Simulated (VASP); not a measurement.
# B15As16 (a cell with a defect) (vacancy hop of B) in VASP: further runs, part 2 of 3

VASP 6.6.1. Earlier steps stand in the parts before.

## 3. Single point, PBE

The input, INCAR:

```
SYSTEM = B15As16
PREC = Accurate
ENCUT = 420
EDIFF = 1E-6
ISMEAR = -1
SIGMA = 0.01
LREAL = Auto
LASPH = .TRUE.
NELM = 120
ALGO = Normal
ISIF = 2
LWAVE = .FALSE.
LCHARG = .FALSE.
GGA = PE
NELECT = 128.0
NBANDS = 84
GGA_COMPAT = .FALSE.
```

The input, KPOINTS:

```
Automatic mesh
0
G
  1 1 1
  0 0 0
```

The input, POSCAR:

```
B15As16
1.0
   -4.8093418000      4.8093418000     -4.8093418000
    4.8093418000      4.8093418000      4.8093418000
    4.8093418000     -4.8093418000     -4.8093418000
B As
15 16
Direct
   -0.0108371378      0.0021958306      0.7473218061
    0.3895573611      0.4804160519      0.7323404421
   -0.0121498954      0.4978794603      0.2514804625
    0.0003866433      0.7497402243     -0.0009713387
    0.2523472131     -0.0065121177      0.4919901929
    0.2519620252      0.2421555898      0.2447587526
    0.2531712344      0.5038902621      0.0174887757
    0.2528234737      0.7640022591      0.7531699036
    0.4901300631     -0.0001487730      0.2494390189
    0.5087513223      0.2588796039      0.0004471506
    0.5098306799      0.7515291386      0.5108664766
    0.7508007645     -0.0041800938     -0.0007219283
    0.7561333029      0.2494870504      0.7482529106
    0.7558214099      0.4993721802      0.4985397378
    0.7498059298      0.7489454170      0.2447034436
   -0.0019160626     -0.0064464123     -0.0064680369
    0.0193707380      0.2619706713      0.7483437754
    0.0171807294      0.4961714304      0.5097048831
   -0.0024833960      0.7439219645      0.2426243649
    0.2489119197      0.0107980473      0.7511759717
    0.2306911312      0.2225881513      0.4736400727
    0.2489627583      0.5020300283      0.2639964163
    0.2509750919      0.7473850164     -0.0021886571
    0.5094344719     -0.0013786710      0.5027363620
    0.5089741178      0.2529713110      0.2484593630
    0.4938671649      0.4991747519      0.0006221226
    0.4949630529      0.7493767650      0.7507288211
    0.7596776549      0.0078581439      0.2577737353
    0.7514348429      0.2458276099     -0.0052281582
    0.7428260765      0.4948178148      0.7440782229
    0.7514921273      0.7459012375      0.4954539725
```

Potentials or basis: VASP PAW PBE potentials, release 64 (B, As).

Run with:

```bash
$ cat potpaw_PBE.64/B/POTCAR potpaw_PBE.64/As/POTCAR > POTCAR
$ mpirun -np 1 vasp_gam > vasp.out
```

OUTCAR:

```text
SYSTEM = B15As16
   PREC = Accurate
   ENCUT = 420
   EDIFF = 1E-6
   ISMEAR = -1
   LREAL = Auto
   LASPH = .TRUE.
   NELM = 120
   ISIF = 2
   GGA = PE
   NELECT = 128.0

 ion  position               nearest neighbor table
   1  0.989  0.002  0.747-  16 2.05  31 2.08  17 2.09  20 2.13
   2  0.390  0.480  0.732-  21 2.03  26 2.04  27 2.05
   3  0.988  0.498  0.251-  19 2.05  29 2.07  18 2.09  22 2.13
   4  0.000  0.750  0.999-  16 2.05  19 2.05  23 2.10  30 2.13
   5  0.252  0.993  0.492-  21 2.03  19 2.09  24 2.10  20 2.13
   6  0.252  0.242  0.245-  21 2.03  16 2.09  25 2.10  22 2.13
   7  0.253  0.504  0.017-  26 2.07  22 2.07  17 2.08  23 2.09
   8  0.253  0.764  0.753-  27 2.07  20 2.07  18 2.09  23 2.09
   9  0.490  1.000  0.249-  25 2.06  24 2.07  23 2.07  28 2.20
  10  0.509  0.259  0.000-  26 2.05  29 2.08  25 2.08  20 2.10
  11  0.510  0.752  0.511-  27 2.05  31 2.07  24 2.08  22 2.11
  12  0.751  0.996  0.999-  16 2.08  27 2.09  29 2.09  28 2.10
  13  0.756  0.249  0.748-  24 2.06  29 2.08  30 2.09  17 2.16
  14  0.756  0.499  0.499-  25 2.06  31 2.07  30 2.10  18 2.16
  15  0.750  0.749  0.245-  19 2.08  26 2.08  31 2.09  28 2.10
  16  0.998  0.994  0.994-   4 2.05   1 2.05  12 2.08   6 2.09
  17  0.019  0.262  0.748-   7 2.08   1 2.09  13 2.16
  18  0.017  0.496  0.510-   8 2.09   3 2.09  14 2.16
  19  0.998  0.744  0.243-   3 2.05   4 2.05  15 2.08   5 2.09
  20  0.249  0.011  0.751-   8 2.07  10 2.10   5 2.13   1 2.13
  21  0.231  0.223  0.474-   5 2.03   6 2.03   2 2.03
  22  0.249  0.502  0.264-   7 2.07  11 2.11   6 2.13   3 2.13
  23  0.251  0.747  0.998-   9 2.07   8 2.09   7 2.09   4 2.10
  24  0.509  0.999  0.503-  13 2.06   9 2.07  11 2.08   5 2.10
  25  0.509  0.253  0.248-  14 2.06   9 2.06  10 2.08   6 2.10
  26  0.494  0.499  0.001-   2 2.04  10 2.05   7 2.07  15 2.08
  27  0.495  0.749  0.751-   2 2.05  11 2.05   8 2.07  12 2.09
  28  0.760  0.008  0.258-  15 2.10  12 2.10   9 2.20
  29  0.751  0.246  0.995-   3 2.07  10 2.08  13 2.08  12 2.09
  30  0.743  0.495  0.744-  13 2.09  14 2.10   4 2.13
  31  0.751  0.746  0.495-  11 2.07  14 2.07   1 2.08  15 2.09

  LATTYP: Found a body centered cubic cell.
 ALAT       =     9.6186836000

  Lattice vectors:

 A1 = (  -4.8093418000,   4.8093418000,  -4.8093418000)
 A2 = (   4.8093418000,   4.8093418000,   4.8093418000)
[... 189 lines left out ...]
   AEXX    =    0.0000 exact exchange contribution
   IVDW    =     0    specifies the selected vdW correction
   LEPSILON=     F    determine dielectric tensor
   LRPA    =     F    only Hartree local field effects (RPA)
 non-spin polarized calculation
  energy-cutoff  :      420.00
  volume of cell :      444.96
 maximum number of plane-waves:      4343
 NGX is ok and might be reduce to    54
   NGX = 27   NGY = 27   NGZ = 27

 number of electron     128.0000000 magnetization

 Free energy of the ion-electron system (eV)
  ---------------------------------------------------
  ext. energy  EPLUGINS =         0.00000000
  ---------------------------------------------------
  free energy    TOTEN  =      -149.31194142 eV

  energy without entropy =     -149.31194142  energy(sigma->0) =     -149.31194142

 E-fermi :   6.6046     XC(G=0): -10.5321

 val. band max:        6.3677276820   @ k =   0.0000   0.0000   0.0000
 cond. band min:       6.8449658011   @ k =   0.0000   0.0000   0.0000
 fundamental gap:      0.4772381191
 Fermi energy:         6.6045768568

 k-point     1 :       0.0000    0.0000    0.0000
  band No.  band energies     occupation
      1      -9.4914      2.00000
      2      -7.3608      2.00000
      3      -7.3215      2.00000
      4      -7.3020      2.00000
      5      -7.2373      2.00000
      6      -7.2141      2.00000
[... 68 lines left out ...]
     75       8.9780      0.00000
     76       8.9939      0.00000
 [bands above 76 left out]

------------------------ aborting loop because EDIFF is reached ----------------------------------------

  FORCE on cell =-STRESS in cart. coord.  units (eV):
  Direction    XX          YY          ZZ          XY          YZ          ZX
  --------------------------------------------------------------------------------------
  -------------------------------------------------------------------------------------
  Total       40.3487720     30.8428789     31.3399284      1.6247858      3.3106645     -1.6091310
  in kB      145.2860721    111.0576730    112.8474269      5.8504567     11.9208942     -5.7940876
  external PRESSURE =     123.0637240 kB  Pullay stress =       0.0000000 kB

 VOLUME and BASIS-vectors are now :
 -----------------------------------------------------------------------------
  energy-cutoff  :      420.00
  volume of cell :      444.96
      direct lattice vectors                 reciprocal lattice vectors
    -4.809341800  4.809341800 -4.809341800     0.000000000  0.103964330 -0.103964330
     4.809341800  4.809341800  4.809341800     0.103964330  0.103964330  0.000000000
     4.809341800 -4.809341800 -4.809341800     0.103964330  0.000000000 -0.103964330

 POSITION                                       TOTAL-FORCE (eV/Angst)
 -----------------------------------------------------------------------------------
     -1.15254      1.17366     -8.34079         0.007311     -0.027189      0.026387
      3.95905      0.66192     -3.08511        -0.136031      0.408596     -0.291093
     -1.14698      5.93593     -3.56589        -0.023879     -0.029175      0.016920
      8.40857     -1.19705     -1.20077        -0.012295      0.000880     -0.012119
      5.93055      3.62550      1.19825        -0.006511     -0.032930      0.001009
      1.12997      1.19925     -1.22429        -0.025799      0.000080      0.033461
[... 23 lines left out ...]
      2.38577      2.37373     -4.77128         0.040486      0.034065     -0.046100
      2.35592      4.81867     -2.40970         0.000535     -0.029404      0.026167
 -----------------------------------------------------------------------------------
    total drift:                                0.039635     -0.006158     -0.010607

  FREE ENERGIE OF THE ION-ELECTRON SYSTEM (eV)
  ---------------------------------------------------
  free  energy   TOTEN  =      -149.3119414241 eV

  energy  without entropy=     -149.3119414240  energy(sigma->0) =     -149.31194142
```

OSZICAR:

```text
N       E                     dE             d eps       ncg     rms          rms(c)
DAV:   1     0.812974294442E+03    0.81297E+03   -0.54065E+04   168   0.118E+03
DAV:   2    -0.708418692650E+02   -0.88382E+03   -0.82493E+03   232   0.240E+02
DAV:   3    -0.157692800563E+03   -0.86851E+02   -0.84726E+02   200   0.763E+01
DAV:   4    -0.160259263364E+03   -0.25665E+01   -0.25469E+01   208   0.133E+01
DAV:   5    -0.160302762423E+03   -0.43499E-01   -0.43362E-01   216   0.166E+00    0.198E+01
DAV:   6    -0.150167421662E+03    0.10135E+02   -0.26238E+01   200   0.118E+01    0.975E+00
DAV:   7    -0.149436238953E+03    0.73118E+00   -0.39307E+00   216   0.471E+00    0.399E+00
DAV:   8    -0.149305053109E+03    0.13119E+00   -0.33460E-01   196   0.162E+00    0.115E+00
DAV:   9    -0.149309319149E+03   -0.42660E-02   -0.46806E-02   208   0.622E-01    0.291E-01
DAV:  10    -0.149310969678E+03   -0.16505E-02   -0.38323E-03   204   0.170E-01    0.141E-01
DAV:  11    -0.149311780754E+03   -0.81108E-03   -0.10968E-03   192   0.970E-02    0.451E-02
DAV:  12    -0.149311922058E+03   -0.14130E-03   -0.15199E-04   192   0.389E-02    0.237E-02
DAV:  13    -0.149311939491E+03   -0.17434E-04   -0.26348E-05   208   0.162E-02    0.823E-03
DAV:  14    -0.149311941361E+03   -0.18692E-05   -0.48621E-06   208   0.672E-03    0.240E-03
DAV:  15    -0.149311941424E+03   -0.63560E-07   -0.34266E-07   120   0.180E-03
   1 F= -.14931194E+03 E0= -.14931194E+03  d E =-.437246E-10
```

stdout:

```text
POSCAR found type information on POSCAR B As
 POSCAR found :  2 types and      31 ions
 scaLAPACK will be used
 LDA part: xc-table for (Slater+PW92), standard interpolation
 POSCAR, INCAR and KPOINTS ok, starting setup
 FFT: planning ... GRIDC
 FFT: planning ... GRID_SOFT
 FFT: planning ... GRID
 WAVECAR not read
 entering main loop
 the old and the new charge density differ
 old charge density:   125.00000 new  128.00000
    0.198E+01
```

Wall time 80 s (1 thread of Intel Xeon Platinum 8488C (Sapphire Rapids), shared host); peak memory 0.37 GiB.

What came out:

| Property | Result |
| --- | --- |
| Free energy | -149.3119 eV |
| Largest force | 0.520 eV/Å |

Forces in eV/Å, atoms in the order of the input:
```
B    0.007 -0.027  0.026
B   -0.136  0.409 -0.291
B   -0.024 -0.029  0.017
B   -0.012  0.001 -0.012
B   -0.007 -0.033  0.001
B   -0.026  0.000  0.033
B   -0.030  0.004  0.021
B   -0.003 -0.009  0.015
B    0.008 -0.008 -0.010
B    0.017 -0.007 -0.016
B   -0.006  0.018  0.010
B   -0.037 -0.002 -0.016
B    0.027 -0.015 -0.010
B    0.029 -0.004  0.000
B   -0.031  0.013 -0.015
As  -0.019  0.009 -0.001
As  -0.042  0.022  0.080
As  -0.025 -0.049 -0.036
As  -0.012  0.004 -0.026
As   0.046  0.009  0.004
As   0.089 -0.308  0.316
As   0.011 -0.004  0.002
As  -0.025  0.013 -0.019
As   0.048 -0.014  0.010
As   0.041 -0.026  0.000
As   0.017  0.018 -0.043
As   0.026  0.042  0.022
As   0.024  0.028 -0.044
As   0.001 -0.060  0.001
As   0.040  0.034 -0.046
As   0.001 -0.029  0.026
```

Levels at points of the mesh, in eV from the Fermi level:
```tsv
k point	band 61	band 62	band 63	band 64	band 65	band 66	band 67	band 68
(0.00, 0.00, 0.00)	-1.57	-0.44	-0.41	-0.24	0.24	0.45	0.57	0.70
```

Caveat: the k points lie up to 0.92 Å⁻¹ apart; the cell carries a net charge on a neutralising background, which shifts energy and pressure; the cell is charged against a uniform background, so pressure and absolute levels hang on convention.

(Part 2 of 3 ends here.)
